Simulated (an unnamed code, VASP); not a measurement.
## Two plane-wave programs on BeB2N

INCAR

```
PREC     = Accurate       # precision mode
ENCUT    = 1330           # plane-wave cutoff, eV
EDIFF    = 1E-7           # SCF threshold, eV
ISMEAR   = 0              # smearing method
SIGMA    = 0.1            # smearing width, eV
LREAL    = F              # projectors in reciprocal space
LASPH    = T              # aspherical terms in the spheres
NELM     = 120            # most SCF steps
ALGO     = Normal         # electronic algorithm
ISIF     = 3              # what is computed and relaxed
LWAVE    = F              # write WAVECAR
LCHARG   = F              # write CHGCAR
GGA      = PE             # functional
IBRION   = 2              # ionic algorithm
NSW      = 90             # ionic steps
EDIFFG   = -0.04          # ionic threshold
GGA_COMPAT= F            
NELMIN   = 4
```

File KPOINTS:

```
regular mesh
0
Gamma
  8 8 4
```

POSCAR

```
BeB2N
1.0
    1.8999719500     -1.5224041700      0.0000000000
    1.8999719500      1.5224041700      0.0000000000
   -1.1428017700      0.0000000000      5.4551644100
Be B N
1 2 1
Direct
    0.0000000000      0.0000000000      0.0000000000
    0.0000000000      0.5000000000      0.5000000000
    0.5000000000      0.0000000000      0.5000000000
    0.5000000000      0.5000000000      0.5000000000
```

Input for the unnamed code:

```yaml
crystal:
  lattice:
    - [1.89997195, -1.52240417, 0.0]
    - [1.89997195, 1.52240417, 0.0]
    - [-1.14280177, 0.0, 5.45516441]
  atoms:
    - { symbol: Be, position: [0.0, 0.0, 0.0] }
    - { symbol: B, position: [0.0, 0.5, 0.5] }
    - { symbol: B, position: [0.5, 0.0, 0.5] }
    - { symbol: "N", position: [0.5, 0.5, 0.5] }
basis:
  ecutwfc: 420
kpoints:
  mp_grid: { grid: [8, 8, 4] }
hamiltonian:
  xc: pbe
scf:
  occupations: { method: gaussian, width: 0.1 }
  lower_state_search: "off"
output:
  forces: true
  stress: true
  eigenvalues: true
relax:
  adjacent_minimum: "off"
  f_tol: 0.04
  max_steps: 70
  cell: { stress_tol: 0.4 }
```

Alike in both runs: task relaxation of cell and atoms; functional PBE; k mesh 8 × 8 × 4; occupations gaussian, width 0.1 eV; no spin polarisation.

|  | VASP | unnamed code |
| --- | --- | --- |
| version | VASP 6.6.1 | unnamed code |
| potentials or method | VASP PAW PBE potentials, release 64 (Be, B_h, N_h) | scalar-relativistic, plane waves, PAW |
| plane-wave cutoff (eV) | 1330 | 420 |
| valence electrons in the cell | 13 | 13 |

The unnamed code gave:

```
gap on the k mesh at the Fermi level, each at its own relaxed structure (eV)  : none
relaxed volume (Å³/atom)                                                      : 7.47
relaxed length of the cell vector where the two differ most in proportion (Å) : 3.898
```

What did VASP give for the same quantities?

gap on the k mesh at the Fermi level, each at its own relaxed structure (eV): none; relaxed volume (Å³/atom): 7.09; relaxed length of the cell vector where the two differ most in proportion (Å): 3.590.

A gap of «none» marks a metal or a gap that the smearing closes. One of these differences is far larger than is usual between the two programs; its cause wasn't traced.

How long it took:

- unnamed code: 171 s of wall time on 1 thread of an Intel Xeon at 2.5 GHz (Skylake/Cascade Lake), started by `dft run input.yaml --threads 1 --pin off --max-ram 2560MiB --backend cpu --events-out ev --progress --plain --runs-dir out`.

Each run was timed once on a host shared with other jobs, which can slow it. The unnamed code's time covers its whole relaxation, of 40 steps. The unnamed code was a development build. These times show the scale of the cost.
